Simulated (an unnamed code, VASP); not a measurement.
Two plane-wave programs on HfMgB12Mo4

File INCAR:

```
PREC = Accurate
ENCUT = 600
EDIFF = 1E-7
ISMEAR = 0
SIGMA = 0.1
LREAL = False
LASPH = True
NELM = 120
ALGO = Normal
ISIF = 3
LWAVE = False
LCHARG = False
GGA = PE
IBRION = 2
NSW = 45
EDIFFG = -0.04
ISYM = 0
GGA_COMPAT = False
NELMIN = 4
```

File KPOINTS:

```
Automatic mesh
0
Gamma
  5 5 3
```

POSCAR

```
HfMgB12Mo4
1.0
    4.6033671683     -2.6579055358     -0.0000262309
   -4.6031901581     -2.6575989626     -0.0000149163
    0.0000081465     -0.0000513138     -6.6409917137
B Mg Mo Hf
12 1 4 1
Direct
    0.9975148028      0.3324852395      0.2476652535
    0.0057461094      0.3365906511      0.7536712289
    0.3384539665      0.0039155209      0.2476518403
    0.3343092109      0.9956446605      0.7536855531
    0.6689574734      0.6629767425      0.2476487321
    0.6648163530      0.6670851770      0.7536688759
    0.3384623931      0.3324872417      0.2476577105
    0.3343148796      0.3365914424      0.7536767853
    0.6689501316      0.0039145417      0.2476506737
    0.6648159883      0.9956484100      0.7536770037
    0.9975097331      0.6629759733      0.2476622767
    0.0057462087      0.6670882168      0.7536712216
    0.0016325320      0.9997839337      0.0006767211
    0.3350193229      0.6664929029      0.4823822243
    0.3349073975      0.6664110937      0.0137578377
    0.6682240051      0.3330330062      0.5189047352
    0.6683441351      0.3331522656      0.9875852362
    0.0016595861      0.9997998535      0.5006650353
```

Input for the unnamed code:

```yaml
crystal:
  lattice:
    - [4.6033671683, -2.6579055358, -2.62309e-05]
    - [-4.6031901581, -2.6575989626, -1.49163e-05]
    - [8.1465e-06, -5.13138e-05, -6.6409917137]
  atoms:
    - { symbol: B, position: [0.9975148028, 0.3324852395, 0.2476652535] }
    - { symbol: B, position: [0.0057461094, 0.3365906511, 0.7536712289] }
    - { symbol: B, position: [0.3384539665, 0.0039155209, 0.2476518403] }
    - { symbol: B, position: [0.3343092109, 0.9956446605, 0.7536855531] }
    - { symbol: B, position: [0.6689574734, 0.6629767425, 0.2476487321] }
    - { symbol: B, position: [0.664816353, 0.667085177, 0.7536688759] }
    - { symbol: B, position: [0.3384623931, 0.3324872417, 0.2476577105] }
    - { symbol: B, position: [0.3343148796, 0.3365914424, 0.7536767853] }
    - { symbol: B, position: [0.6689501316, 0.0039145417, 0.2476506737] }
    - { symbol: B, position: [0.6648159883, 0.99564841, 0.7536770037] }
    - { symbol: B, position: [0.9975097331, 0.6629759733, 0.2476622767] }
    - { symbol: B, position: [0.0057462087, 0.6670882168, 0.7536712216] }
    - { symbol: Mg, position: [0.001632532, 0.9997839337, 0.0006767211] }
    - { symbol: Mo, position: [0.3350193229, 0.6664929029, 0.4823822243] }
    - { symbol: Mo, position: [0.3349073975, 0.6664110937, 0.0137578377] }
    - { symbol: Mo, position: [0.6682240051, 0.3330330062, 0.5189047352] }
    - { symbol: Mo, position: [0.6683441351, 0.3331522656, 0.9875852362] }
    - { symbol: Hf, position: [0.0016595861, 0.9997998535, 0.5006650353] }
  symmetry: { detect: false }
basis:
  ecutwfc: 420
kpoints:
  mp_grid: { grid: [5, 5, 3] }
hamiltonian:
  xc: pbe
scf:
  occupations: { method: gaussian, width: 0.1 }
  lower_state_search: "off"
output:
  forces: true
  stress: true
  eigenvalues: true
relax:
  adjacent_minimum: "off"
  f_tol: 0.04
  max_steps: 25
  cell: { stress_tol: 0.3 }
```

Alike in both runs: task relaxation of cell and atoms; functional PBE; k mesh 5 × 5 × 3; occupations gaussian, width 0.1 eV; no spin polarisation.

|  | VASP | unnamed code |
| --- | --- | --- |
| version | VASP 6.6.1 | unnamed code |
| potentials or method | VASP PAW PBE potentials, release 64 (B, Mg, Mo_sv, Hf_pv) | scalar-relativistic, plane waves, PAW |
| plane-wave cutoff (eV) | 600 | 420 |
| valence electrons in the cell | 104 | 128 |

|  | VASP | unnamed code | unnamed code less VASP |
| --- | --- | --- | --- |
| gap on the k mesh at the Fermi level, each at its own relaxed structure (eV) | none | none | - |
| relaxed volume (Å³/atom) | 9.02 | 9.03 | +0.002 |
| relaxed length of the cell vector where the two differ most in proportion (Å) | 6.590 | 6.588 | -0.0024 |

A gap of «none» marks a metal or a gap that the smearing closes. VASP's potentials hold 104 valence electrons a cell and the unnamed code's 128, so a difference there can come from the potentials and not from the codes.

Neither program's run includes spin-orbit coupling.

Cost of the runs:

- unnamed code: 75 s of wall time on 4 threads of an AMD EPYC 7B13 (Zen 3), started by `dft run input.yaml --threads 4 --pin off --max-ram 9216MiB --backend cpu --events-out ev --progress --plain --runs-dir out`.

Each run was timed once on a host shared with other jobs, which can slow it. The unnamed code's time covers its whole relaxation, of 5 steps. The unnamed code was a development build.
